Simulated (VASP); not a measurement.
Runs of VASP 6.6.1 on Mg. Symmetry: P6_3/mmc, No. 194, hexagonal system. Conventional cell: a = 3.179 Å, b = 3.179 Å, c = 5.157 Å, α = 90.00°, β = 90.00°, γ = 120.00°. Mg (site symmetry -6m2) has 12 Mg at 3.17 to 3.18 Å within 4.2 Å. 

```csv
smearing,gap on the mesh (eV),pressure (GPa)
gaussian 1 eV,none,0.2
methfessel-paxton 0.03 eV,none,-0.2
fermi-dirac 0.6 eV,none,(a)
gaussian 0.01 eV,none,-0.2
gaussian 0.6 eV,none,-0.1
```

Alike in all rows: task single point; level r2SCAN; potentials or basis VASP PAW PBE potentials, release 64 (Mg); no spin polarisation; cell as given; k mesh 11 × 11 × 6; cutoff (eV) 520.

Task: Estimate the missing entries.

Result: (a) 0.8.

Caveats: the PAW data sets were made with another functional, which shifts forces and pressure a little; so wide a smearing shifts energies and pressures (at least some runs).

A gap of «none» marks levels without a gap at the run's occupations.

Timing: 5 timed runs behind this (r2SCAN single point; inputs of 2 atoms) needed 33 to 97 s of wall time each (median 58 s), on one MPI rank of Intel Xeon 8481C. Launch command: `mpirun -np 1 vasp_std > vasp.out`. The hosts were shared with other jobs.
